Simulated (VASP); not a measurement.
Set up this calculation in VASP 6.6.1, as the native input.

```
Task                   : single point
Functional             : LDA
Potentials or basis    : VASP PAW LDA potentials, release 64 (Al, O)
Cutoff                 : 520 eV
k mesh                 : 6 × 6 × 1
Occupations            : gaussian, width 0.1 eV
Spin                   : no spin polarisation
Dipole correction      : yes
Further INCAR settings : ALGO = Normal; EDIFF = 1e-06; NBANDS = 33
```

The structure of Al12O lies in POSCAR:

```
Al12O
1.0
    5.6336864727      0.0000000000      0.0000000000
   -2.8168432363      4.8789156023      0.0000000000
    0.0000000000      0.0000000000     20.0321727095
Al O
12 1
Direct
    0.3333333333      0.1666666667      0.1996787896
    0.3333333333      0.6666666667      0.1996787896
    0.8333333333      0.1666666667      0.1996787896
    0.8333333333      0.6666666667      0.1996787896
    0.1666666667      0.3333333333      0.3128097176
    0.1666666667      0.8333333333      0.3128097176
    0.6666666667      0.3333333333      0.3128097176
    0.6666666667      0.8333333333      0.3128097176
    0.0000000000      0.0000000000      0.4259234799
    0.0000000000      0.5000000000      0.4259234799
    0.5000000000      0.0000000000      0.4259234799
    0.5000000000      0.5000000000      0.4259234799
    0.3333333333      0.1666666667      0.4673215271
```

One way to write it, as run:

INCAR

```
SYSTEM = Al12O
ALGO = Normal
DIPOL = 0.5 0.5 0.325
EDIFF = 1E-6
ENCUT = 520
GGA = CA
IDIPOL = 3
ISIF = 2
ISMEAR = 0
LASPH = .True.
LCHARG = .False.
LDIPOL = .True.
LREAL = .False.
LWAVE = .False.
NBANDS = 33
NELM = 80
PREC = Accurate
SIGMA = 0.1
```

KPOINTS

```
k-points
0
Gamma
  6 6 1
  0 0 0
```

Potentials or basis: VASP PAW LDA potentials, release 64 (Al, O).

Launch:

```bash
$ cat potpaw_LDA.64/Al/POTCAR potpaw_LDA.64/O/POTCAR > POTCAR
$ mpirun -np 1 vasp_std > vasp.out
```

Results of the run:

```yaml
Largest_force: 0.555 eV/Å
Band_gap_on_the_k_mesh: zero (bands 21 and 22 overlap by 0.53 eV)
```

Run time: 2.5 min on 1 thread of Intel(R) Xeon(R) 6975P-C (Granite Rapids), with other jobs on the host, peak memory 0.47 GiB.
